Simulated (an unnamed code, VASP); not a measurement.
Two plane-wave programs on Ir

```
Ir
1.0
     4.83734    0.00000    0.00000
     0.00000    4.83734    0.00000
     0.00000    0.00000    4.83734
Ir
8
Cartesian
  0.0000 0.0000 0.0000
  2.4187 2.4187 2.4187
  1.2093 0.0000 2.4187
  3.6280 0.0000 2.4187
  2.4187 1.2093 0.0000
  2.4187 3.6280 0.0000
  0.0000 2.4187 1.2093
  0.0000 2.4187 3.6280
```

Alike in both runs: task relaxation of cell and atoms; functional PBEsol; k mesh 5 × 5 × 5; occupations fermi-dirac, width 0.1 eV; no spin polarisation.

```csv
,VASP,unnamed code
version,VASP 6.6.1,unnamed code
potentials or method,"VASP PAW PBE potentials, release 64 (Ir_sv_GW)","plane waves (420 eV) with PAW, scalar-relativistic"
plane-wave cutoff (eV),560,420
valence electrons in the cell,136,136
```

The unnamed code gave:

```
relaxed volume (Å³/atom)                                                      : 14.63
relaxed length of the cell vector where the two differ most in proportion (Å) : 4.892
```

Task: What did VASP give for the same quantities?

Result: Relaxed volume (Å³/atom): 14.55; relaxed length of the cell vector where the two differ most in proportion (Å): 4.882.

VASP's potentials were made for PBE, not for PBEsol, and the unnamed code warns of the same on its side.

Spin-orbit coupling is off throughout.

Cost of the runs:

- unnamed code: 7.3 s of wall time on 4 threads of an Arm Neoverse V1, started by `dft run input.yaml --threads 4 --pin off --max-ram 8192MiB --backend cpu --events-out ev --progress --plain --runs-dir out`.

Each time is that of a single run on a host shared with other jobs, which can slow it. The unnamed code's time covers its whole relaxation, of 5 steps. The unnamed code was a development build.
